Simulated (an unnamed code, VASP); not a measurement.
CdTe: VASP beside the unnamed code

```xyz
2
Lattice="0.0000 3.2792 3.2792 3.2792 0.0000 3.2792 3.2792 3.2792 0.0000" Properties=species:S:1:pos:R:3 pbc="T T T"
Cd    0.0000    0.0000    0.0000
Te    4.9188    4.9188    4.9188
```

Alike in both runs: functional r2SCAN; k mesh 6 × 6 × 6; occupations gaussian, width 0.02 eV; no spin polarisation.

The unnamed code relaxed the structure, and its values are those at the end. VASP's run is a single point on that final structure, the one shown.

|  | VASP | unnamed code |
| --- | --- | --- |
| version | VASP 6.6.1 | unnamed code |
| potentials or method | VASP PAW PBE potentials, release 64 (Cd, Te) | scalar-relativistic, plane waves, PAW |
| plane-wave cutoff (eV) | 550 | 500 |
| valence electrons in the cell | 18 | 36 |

The unnamed code gave:

| Quantity | Value |
| --- | --- |
| gap on the k mesh at the Fermi level (eV) | 1.16 |
| least direct gap on the mesh (eV) | 1.16 |
| pressure (GPa) | 0.0 |

Q: Which values does VASP return?

A: gap on the k mesh at the Fermi level (eV): 1.16; least direct gap on the mesh (eV): 1.16; pressure (GPa): 0.1.

VASP's potentials were made for PBE, not for r2SCAN. VASP's potentials hold 18 valence electrons a cell and the unnamed code's 36, so a difference there can come from the potentials and not from the codes.

Spin-orbit coupling is off throughout.

Cost of the runs:

- unnamed code: 8.2 s of wall time on 2 threads of an Intel Xeon 6975P-C (Granite Rapids), started by `dft run input.yaml --threads 2 --pin off --max-ram 6144MiB --backend cpu --events-out ev --progress --plain --runs-dir out`.

Each time is that of a single run on a host shared with other jobs, which can slow it. The unnamed code's time covers its whole relaxation, of 4 steps. The unnamed code was a development build.
